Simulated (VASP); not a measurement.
# BaTiO3 (Pm-3m) in VASP: single point with PBE

Aim: the single point of BaTiO3 with PBE.

Everything below comes from runs of VASP 6.6.1. Logs are shortened: lines on timing, memory, paths and dates and some standing lists are left out, and cuts for length are marked.

## 1. The cell of the first run

It takes space group Pm-3m (No. 221, cubic). Conventional cell: a = 4.046 Å, b = 4.046 Å, c = 4.046 Å, α = 90.00°, β = 90.00°, γ = 90.00°. Ba (site symmetry m-3m) has 12 O at 2.86 Å and 8 Ti at 3.50 Å within 3.8 Å. Ti (site symmetry m-3m) has 6 O at 2.02 Å within 2.7 Å. Within 2.7 Å of O (site symmetry 4/mmm) lie 2 Ti at 2.02 Å.

## 2. Single point, PBE (13.25 Å³/atom)

INCAR

```
PREC     = Accurate       # precision mode
ENCUT    = 1340           # plane-wave cutoff, eV
EDIFF    = 1E-6           # SCF threshold, eV
ISMEAR   = 0              # smearing method
SIGMA    = 0.05           # smearing width, eV
LREAL    = False          # projectors in reciprocal space
LASPH    = True           # aspherical terms in the spheres
NELM     = 120            # most SCF steps
ALGO     = Normal         # electronic algorithm
ISIF     = 2              # what is computed and relaxed
LWAVE    = False          # write WAVECAR
LCHARG   = True           # write CHGCAR
GGA      = PE             # functional
LELF     = True           # ELF
LVHAR    = True         
NBANDS   = 28             # bands
GGA_COMPAT= False
```

KPOINTS

```
Automatic mesh
0
Gamma
  8 8 8
```

POSCAR

```
BaTiO3
1.0
    4.0458828112      0.0000000000      0.0000000000
    0.0000000000      4.0458828112      0.0000000000
    0.0000000000      0.0000000000      4.0458828112
Ba Ti O
1 1 3
Direct
    0.5000000000      0.5000000000      0.5000000000
    0.0000000000      0.0000000000      0.0000000000
    0.5000000000      0.0000000000      0.0000000000
    0.0000000000      0.5000000000      0.0000000000
    0.0000000000      0.0000000000      0.5000000000
```

Potentials or basis: VASP PAW PBE potentials, release 64 (Ba_sv, Ti_sv, O_h).

Run with:

```bash
$ cat potpaw_PBE.64/Ba_sv/POTCAR potpaw_PBE.64/Ti_sv/POTCAR potpaw_PBE.64/O_h/POTCAR > POTCAR
$ mpirun -np 1 vasp_std > vasp.out
```

OUTCAR:

```text
PREC = Accurate
   ENCUT = 1340
   EDIFF = 1E-6
   ISMEAR = 0
   LREAL = False
   LASPH = True
   NELM = 120
   ISIF = 2
   GGA = PE

 ion  position               nearest neighbor table
   1  0.500  0.500  0.500-   3 2.86   4 2.86   5 2.86   3 2.86   4 2.86   3 2.86   5 2.86   3 2.86
                             4 2.86   5 2.86   4 2.86   5 2.86   2 3.50   2 3.50   2 3.50   2 3.50
   2  0.000  0.000  0.000-   3 2.02   4 2.02   5 2.02   5 2.02   4 2.02   3 2.02   1 3.50   1 3.50
                             1 3.50   1 3.50   1 3.50   1 3.50   1 3.50   1 3.50
   3  0.500  0.000  0.000-   2 2.02   2 2.02   1 2.86   1 2.86   1 2.86   1 2.86
   4  0.000  0.500  0.000-   2 2.02   2 2.02   1 2.86   1 2.86   1 2.86   1 2.86
   5  0.000  0.000  0.500-   2 2.02   2 2.02   1 2.86   1 2.86   1 2.86   1 2.86

  LATTYP: Found a simple cubic cell.
 ALAT       =     4.0458828112

  Lattice vectors:

 A1 = (   4.0458828112,   0.0000000000,   0.0000000000)
 A2 = (   0.0000000000,   4.0458828112,   0.0000000000)
 A3 = (   0.0000000000,   0.0000000000,   4.0458828112)

Analysis of symmetry for initial positions (statically):
=====================================================================
 Subroutine PRICEL returns:
 Original cell was already a primitive cell.

 Routine SETGRP: Setting up the symmetry group for a
 simple cubic supercell.

 Subroutine GETGRP returns: Found 48 space group operations
 (whereof 48 operations were pure point group operations)
 out of a pool of 48 trial point group operations.

The static configuration has the point symmetry O_h .

Analysis of symmetry for dynamics (positions and initial velocities):
=====================================================================
 Subroutine PRICEL returns:
 Original cell was already a primitive cell.

 Routine SETGRP: Setting up the symmetry group for a
 simple cubic supercell.

 Subroutine GETGRP returns: Found 48 space group operations
 (whereof 48 operations were pure point group operations)
 out of a pool of 48 trial point group operations.

The dynamic configuration has the point symmetry O_h .

 Subroutine INISYM returns: Found 48 space group operations
 (whereof 48 operations are pure point group operations),
 and found     1 'primitive' translations

----------------------------------------------------------------------------------------

                                     Primitive cell

  volume of cell :      66.2277

  direct lattice vectors                    reciprocal lattice vectors
     4.045882811  0.000000000  0.000000000     0.247164846  0.000000000  0.000000000
     0.000000000  4.045882811  0.000000000     0.000000000  0.247164846  0.000000000
     0.000000000  0.000000000  4.045882811     0.000000000  0.000000000  0.247164846

  length of vectors
     4.045882811  4.045882811  4.045882811     0.247164846  0.247164846  0.247164846

  position of ions in fractional coordinates (direct lattice)
     0.500000000  0.500000000  0.500000000
     0.000000000  0.000000000  0.000000000
     0.500000000  0.000000000  0.000000000
     0.000000000  0.500000000  0.000000000
     0.000000000  0.000000000  0.500000000

  ion indices of the primitive-cell ions
   primitive index   ion index
                 1           1
                 2           2
                 3           3
                 4           4
                 5           5

----------------------------------------------------------------------------------------

 KPOINTS: Automatic mesh

Automatic generation of k-mesh.
 Grid dimensions read from file:
 generate k-points for:    8    8    8

 Generating k-lattice:

  Cartesian coordinates                     Fractional coordinates (reciprocal lattice)
     0.030895606  0.000000000  0.000000000     0.125000000  0.000000000  0.000000000
     0.000000000  0.030895606  0.000000000     0.000000000  0.125000000  0.000000000
     0.000000000  0.000000000  0.030895606     0.000000000  0.000000000  0.125000000

  Length of vectors
     0.030895606  0.030895606  0.030895606

  Shift w.r.t. Gamma in fractional coordinates (k-lattice)
     0.000000000  0.000000000  0.000000000

 Subroutine IBZKPT returns following result:
 ===========================================

 Found     35 irreducible k-points:

 Following reciprocal coordinates:
            Coordinates               Weight
  0.000000  0.000000  0.000000      1.000000
  0.125000  0.000000  0.000000      6.000000
  0.250000  0.000000  0.000000      6.000000
  0.375000  0.000000  0.000000      6.000000
  0.500000  0.000000  0.000000      3.000000
  0.125000  0.125000  0.000000     12.000000
[... 16 lines left out ...]
  0.375000  0.375000  0.125000     24.000000
  0.500000  0.375000  0.125000     24.000000
 [... further k-points ...]
   k-points           NKPTS =     35   k-points in BZ     NKDIM =     35   number of bands    NBANDS=     28
   number of dos      NEDOS =    301   number of ions     NIONS =      5
   total plane-waves  NPLWV = 110592
   dimension x,y,z NGX =    48 NGY =   48 NGZ =   48
   dimension x,y,z NGXF=    96 NGYF=   96 NGZF=   96
   ions per type =               1   1   3
   NGX,Y,Z   is equivalent  to a cutoff of  19.72, 19.72, 19.72 a.u.
   NGXF,Y,Z  is equivalent  to a cutoff of  39.45, 39.45, 39.45 a.u.
 SYSTEM =  unknown system
   PREC   = accura    normal or accurate (medium, high low for compatibility)
   ISTART =      0    job   : 0-new  1-cont  2-samecut
   ICHARG =      2    charge: 1-file 2-atom 10-const
   ISPIN  =      1    spin polarized calculation?
   LNONCOLLINEAR =      F non collinear calculations
   LSORBIT =      F    spin-orbit coupling
   LASPH  =      T    aspherical Exc in radial PAW
   ENCUT  = 1340.0 eV  98.49 Ry    9.92 a.u.  12.08 12.08 12.08*2*pi/ulx,y,z
   NELM   =    120;   NELMIN=  2; NELMDL= -5     # of ELM steps
   EDIFF  = 0.1E-05   stopping-criterion for ELM
   LREAL  =      F    real-space projection
   EDIFFG = 0.1E-04   stopping-criterion for IOM
   NSW    =      0    number of steps for IOM
   IBRION =     -1    ionic relax: 0-MD 1-quasi-New 2-CG
   NFREE  =      0    steps in history (QN), initial steepest desc. (CG)
   ISIF   =      2    stress and relaxation
   ISYM   =      2    0-nonsym 1-usesym 2-fastsym
   POTIM  = 0.5000    time-step for ionic-motion
   TEBEG  =    0.0;   TEEND  =   0.0 temperature during run
   PSTRESS=    0.0 pullay stress
   NELECT =      40.0000    total number of electrons
   NUPDOWN=      -1.0000    fix difference up-down
   EMIN   =  10.00;   EMAX   =-10.00  energy-range for DOS
   EFERMI =   0.00;   METHOD = LEGACY
   ISMEAR =     0;   SIGMA  =   0.05  broadening in eV -4-tet -1-fermi 0-gaus
   EFERMI_NEDOS =   21; number of points for ismear=-14 and -15
   IALGO  =     38    algorithm
   IMIX   =      4    mixing-type and parameters
     AMIX     =   0.40;   BMIX     =  1.00
     AMIX_MAG =   1.60;   BMIX_MAG =  1.00
  volume/ion in A,a.u.               =      13.25        89.39
  Fermi-wavevector in a.u.,A,eV,Ry     =   1.383826  2.615052 26.054814  1.914975
  Thomas-Fermi vector in A             =   2.508388
   LORBIT       =      0    0 simple, 1 ext, 2 COOP (PROOUT), +10 PAW based schemes
   GGA     = PE    functional components
   LHFCALC =     F    Hartree Fock is set to
   AEXX    =    0.0000 exact exchange contribution
   IVDW    =     0    specifies the selected vdW correction
   LEPSILON=     F    determine dielectric tensor
   LRPA    =     F    only Hartree local field effects (RPA)
 non-spin polarized calculation
 Gauss-broadening in eV      SIGMA  =   0.05
  energy-cutoff  :     1340.00
  volume of cell :       66.23
 maximum number of plane-waves:      7404
   NGX = 25   NGY = 25   NGZ = 25

 number of electron      39.9999997 magnetization

 Free energy of the ion-electron system (eV)
  ---------------------------------------------------
  ext. energy  EPLUGINS =         0.00000000
  ---------------------------------------------------
  free energy    TOTEN  =       -40.00996350 eV

  energy without entropy =      -40.00996350  energy(sigma->0) =      -40.00996350

 E-fermi :   4.2520     XC(G=0): -11.0939

 val. band max:        3.9316508128   @ k =   0.5000   0.5000   0.5000
 cond. band min:       5.6160368346   @ k =   0.0000   0.0000   0.0000
 fundamental gap:      1.6843860218
 Fermi energy:         4.2520468060

 k-point     1 :       0.0000    0.0000    0.0000
  band No.  band energies     occupation
      1     -52.8380      2.00000
      2     -29.0319      2.00000
      3     -29.0319      2.00000
      4     -29.0319      2.00000
      5     -20.9552      2.00000
      6     -12.8809      2.00000
[... 20 lines left out ...]
     27       8.9509      0.00000
     28      10.9746      0.00000

 k-point     2 :       0.1250    0.0000    0.0000
  band No.  band energies     occupation
      1     -52.8379      2.00000
      2     -29.0384      2.00000
      3     -29.0317      2.00000
      4     -29.0317      2.00000
      5     -20.9409      2.00000
      6     -12.8836      2.00000
[... 20 lines left out ...]
     27       9.2461      0.00000
     28      11.3433      0.00000

 k-point     3 :       0.2500    0.0000    0.0000
  band No.  band energies     occupation
      1     -52.8376      2.00000
      2     -29.0540      2.00000
      3     -29.0311      2.00000
      4     -29.0311      2.00000
      5     -20.9059      2.00000
      6     -12.9293      2.00000
[... 20 lines left out ...]
     27      10.0200      0.00000
     28      12.1516      0.00000

 k-point     4 :       0.3750    0.0000    0.0000
  band No.  band energies     occupation
      1     -52.8373      2.00000
      2     -29.0695      2.00000
      3     -29.0305      2.00000
      4     -29.0305      2.00000
      5     -20.8702      2.00000
      6     -13.0130      2.00000
[... 578 lines left out ...]
     27      12.1035      0.00000
     28      12.2430      0.00000

 k-point    23 :       0.3750    0.3750    0.1250
  band No.  band energies     occupation
      1     -52.8365      2.00000
      2     -29.0672      2.00000
      3     -29.0669      2.00000
      4     -29.0354      2.00000
      5     -20.8007      2.00000
      6     -12.5960      2.00000
[... 20 lines left out ...]
     27      12.0004      0.00000
     28      12.6271      0.00000

 k-point    24 :       0.5000    0.3750    0.1250
  band No.  band energies     occupation
      1     -52.8364      2.00000
      2     -29.0733      2.00000
      3     -29.0667      2.00000
      4     -29.0352      2.00000
      5     -20.7904      2.00000
      6     -12.5414      2.00000
[... 20 lines left out ...]
     27      11.9607      0.00000
     28      12.7276      0.00000

 [... further k-points ...]
[... 5 lines left out ...]
  --------------------------------------------------------------------------------------
  -------------------------------------------------------------------------------------
  Total       -0.6876666     -0.6876666     -0.6876666     -0.0000000      0.0000000     -0.0000000
  in kB      -16.6359883    -16.6359883    -16.6359883     -0.0000000      0.0000000     -0.0000000
  external PRESSURE =     -16.6359883 kB  Pullay stress =       0.0000000 kB

 VOLUME and BASIS-vectors are now :
 -----------------------------------------------------------------------------
  energy-cutoff  :     1340.00
  volume of cell :       66.23
      direct lattice vectors                 reciprocal lattice vectors
     4.045882811  0.000000000  0.000000000     0.247164846  0.000000000  0.000000000
     0.000000000  4.045882811  0.000000000     0.000000000  0.247164846  0.000000000
     0.000000000  0.000000000  4.045882811     0.000000000  0.000000000  0.247164846

 POSITION                                       TOTAL-FORCE (eV/Angst)
 -----------------------------------------------------------------------------------
      2.02294      2.02294      2.02294         0.000000      0.000000      0.000000
      0.00000      0.00000      0.00000         0.000000      0.000000      0.000000
      2.02294      0.00000      0.00000         0.000000      0.000000      0.000000
      0.00000      2.02294      0.00000         0.000000      0.000000      0.000000
      0.00000      0.00000      2.02294         0.000000      0.000000      0.000000
 -----------------------------------------------------------------------------------
    total drift:                                0.000000      0.000000      0.000000

  FREE ENERGIE OF THE ION-ELECTRON SYSTEM (eV)
  ---------------------------------------------------
  free  energy   TOTEN  =       -40.0099635004 eV

  energy  without entropy=      -40.0099635004  energy(sigma->0) =      -40.00996350
```

Run time: 4.5 min. Hardware: 1 thread of AMD EPYC 7R43 (Zen 3), shared host; peak memory 0.47 GiB.

Results:

| Item | Value |
| --- | --- |
| Free energy | -40.0100 eV |
| Pressure | -1.7 GPa |
| Band gap on the k mesh | 1.68 eV (least direct gap 1.86 eV) |

Levels at points of the mesh, in eV from the valence-band top:
| k point | band 17 | band 18 | band 19 | band 20 | band 21 | band 22 | band 23 | band 24 |
| --- | --- | --- | --- | --- | --- | --- | --- | --- |
| (0.00, 0.00, 0.00) | -1.04 | -0.17 | -0.17 | -0.17 | 1.68 | 1.68 | 1.68 | 3.69 |
| (0.50, 0.00, 0.00) | -1.79 | -1.79 | -0.71 | -0.71 | 1.83 | 3.33 | 3.33 | 3.69 |
| (0.50, 0.50, 0.00) | -1.72 | -0.89 | -0.89 | -0.09 | 3.33 | 3.33 | 3.73 | 4.50 |
| (0.50, 0.50, 0.50) | -2.41 | 0.00 | 0.00 | 0.00 | 3.96 | 3.96 | 3.96 | 6.58 |

Caveat: spin-orbit coupling is left out, which moves the levels of the heavy elements. A k mesh can miss the band edges.
